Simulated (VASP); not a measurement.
Write the native input for VASP 6.6.1 that does the following.

| Item | Value |
| --- | --- |
| Task | single point |
| Functional | PBE |
| Dispersion | D3(BJ) |
| Potentials or basis | VASP PAW PBE potentials, release 64 (Sn_d, O, Se) |
| Cutoff | 520 eV |
| k mesh | 6 × 6 × 1 |
| Occupations | fermi-dirac, width 0.02 eV |
| Spin | no spin polarisation |
| Dipole correction | yes |
| Further INCAR settings | ALGO = Normal; EDIFF = 1e-06; NBANDS = 20; NELMDL = -8 |

The structure of SnSeO lies in POSCAR:

```
SnSeO
1.0
    3.4132070511      0.0000000000      0.0000000000
   -1.7066035255      2.9559240146      0.0000000000
    0.0000000000      0.0000000000     29.7091691608
Sn O Se
1 1 1
Direct
    0.3333333333      0.6666666667      0.3123265743
    0.6666666667      0.3333333333      0.3466445678
    0.6666666667      0.3333333333      0.2498391937
```

The input as run:

INCAR

```
  ALGO = Normal
  DIPOL = 0.5 0.5 0.303
  EDIFF = 1E-6
  ENCUT = 520
  GGA = PE
  GGA_COMPAT = F
  IDIPOL = 3
  ISIF = 2
  ISMEAR = -1
  IVDW = 12
  LASPH = T
  LCHARG = T
  LDIPOL = T
  LELF = T
  LREAL = F
  LVACPOTAV = T
  LVHAR = T
  LWAVE = F
  NBANDS = 20
  NELM = 120
  NELMDL = -8
  PREC = Accurate
  SIGMA = 0.02
```

KPOINTS

```
k-points
0
Gamma
  6 6 1
```

Potentials or basis: VASP PAW PBE potentials, release 64 (Sn_d, O, Se).

The run is started by

```console
$ cat potpaw_PBE.64/Sn_d/POTCAR potpaw_PBE.64/O/POTCAR potpaw_PBE.64/Se/POTCAR > POTCAR
$ mpirun -np 1 vasp_std > vasp.out
```

It gave:

```yaml
Largest_force: 0.512 eV/Å
Band_gap_on_the_k_mesh: zero (bands 13 and 14 overlap by 0.41 eV)
Dispersion_energy_per_atom: -0.195 eV
```

Caveat: spin-orbit coupling is left out, which moves the levels of the heavy elements.

Run time: 58 s on 1 thread of Intel(R) Xeon(R) 6975P-C (Granite Rapids), on a shared host, peak memory 0.43 GiB.
